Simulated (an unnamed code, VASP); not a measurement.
## One calculation of Pd, two programs

File INCAR:

```
ALGO     = Fast           # electronic algorithm
EDIFF    = 1E-6           # SCF threshold, eV
ENCUT    = 520            # plane-wave cutoff, eV
GGA      = PE             # functional
ISIF     = 2              # what is computed and relaxed
ISMEAR   = 0              # smearing method
LASPH    = True           # aspherical terms in the spheres
LCHARG   = False          # write CHGCAR
LREAL    = False          # projectors in reciprocal space
LWAVE    = False          # write WAVECAR
NBANDS   = 11             # bands
NELM     = 60             # most SCF steps
PREC     = Accurate       # precision mode
SIGMA    = 0.1            # smearing width, eV
```

KPOINTS

```
k-points
0
Gamma
  16 16 16
```

The input POSCAR:

```
Pd
1.0
    0.1519161390      2.1232278810      2.0094317820
    2.0057559210      0.1555920000      2.0057559210
    2.0094317820      2.1232278810      0.1519161390
Pd
1
Direct
    0.0000000000      0.0000000000      0.0000000000
```

Input for the unnamed code:

```yaml
crystal:
  lattice:
    - [0.151916139, 2.123227881, 2.009431782]
    - [2.005755921, 0.155592, 2.005755921]
    - [2.009431782, 2.123227881, 0.151916139]
  atoms:
    - { symbol: Pd, position: [0.0, 0.0, 0.0] }
basis:
  ecutwfc: 420
kpoints:
  mp_grid: { grid: [16, 16, 16] }
hamiltonian:
  xc: pbe
scf:
  occupations: { method: gaussian, width: 0.1 }
output:
  forces: true
  stress: true
  eigenvalues: true
```

Alike in both runs: task single point; functional PBE; k mesh 16 × 16 × 16; occupations gaussian, width 0.1 eV; no spin polarisation.

|  | VASP | unnamed code |
| --- | --- | --- |
| version | VASP 6.6.1 | unnamed code |
| potentials or method | VASP PAW PBE potentials, release 64 (Pd) | scalar-relativistic, plane waves, PAW |
| plane-wave cutoff (eV) | 520 | 420 |
| valence electrons in the cell | 10 | 18 |

The unnamed code gave:

```
gap on the k mesh at the Fermi level (eV)                     : none
pressure (GPa)                                                : 4.3
traceless stress, the component that is largest in VASP (GPa) : -8.22
```

Q: Which values does VASP return?

A: gap on the k mesh at the Fermi level (eV): none; pressure (GPa): 3.9; traceless stress, the component that is largest in VASP (GPa): -8.16.

A gap of «none» marks a metal or a gap that the smearing closes. VASP's potentials hold 10 valence electrons a cell and the unnamed code's 18, so a difference there can come from the potentials and not from the codes.

Run times:

- unnamed code: 26 s of wall time on 1 thread (processor not recorded), started by `dft run input.yaml --threads 1 --pin off --max-ram 1331MiB --backend cpu --events-out ev --progress --plain --runs-dir out`.

Each time is that of a single run on a shared host, so it is rough. A run may also have computed things that aren't shown. The unnamed code was a development build.
